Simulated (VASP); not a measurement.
Here is a VASP 6.6.1 calculation.

Contents of INCAR:

```
PREC = Accurate
ENCUT = 520
EDIFF = 1E-7
ISMEAR = 0
SIGMA = 0.15
LREAL = F
LASPH = T
NELM = 80
ALGO = Normal
ISIF = 2
LWAVE = F
LCHARG = F
GGA = PS
NBANDS = 58
```

File KPOINTS:

```
Automatic mesh
0
Gamma
  8 12 8
```

Contents of POSCAR:

```
NiGe
1.0
    5.3107947876      0.0000000000      0.0000000000
    0.0000000000      3.4400167648      0.0000000000
    0.0000000000      0.0000000000      5.7392574988
Ni Ge
4 4
Direct
    1.0047550171      0.7500000000      0.1888713156
    0.0187819495      0.2500000000      0.8111286844
    0.5187819495      0.2500000000      0.6888713156
    0.5047550171      0.7500000000      0.3111286844
    0.8116425502      0.7500000000      0.5883967035
    0.1883574498      0.2500000000      0.4116032965
    0.6883574498      0.2500000000      0.0883967035
    0.3116425502      0.7500000000      0.9116032965
```

Potentials or basis: VASP PAW PBE potentials, release 64 (Ni, Ge_d).

Launch:

```sh
$ cat potpaw_PBE.64/Ni/POTCAR potpaw_PBE.64/Ge_d/POTCAR > POTCAR
$ mpirun -np 1 vasp_std > vasp.out
```

(1) What does it give for the largest force?

(2) Predict the band gap on the k mesh.

(3) What does it give for the pressure?

## Answers

(1) 0.502 eV/Å.

(2) zero (bands 48 and 49 overlap by 1.74 eV).

(3) 0.5 GPa.

Caveat: the cell differs from its parent crystal (all Ni atoms moved +0.062 Å, as atom 1 along Cartesian [1 0 0]); the PAW data sets were made with another functional, which shifts forces and pressure a little.

Time and hardware: the PBEsol single point behind this (8 atoms in its input) needed 29 min of wall time on one MPI rank of AMD EPYC (Zen 3). The host was shared with other jobs, which can slow a run.
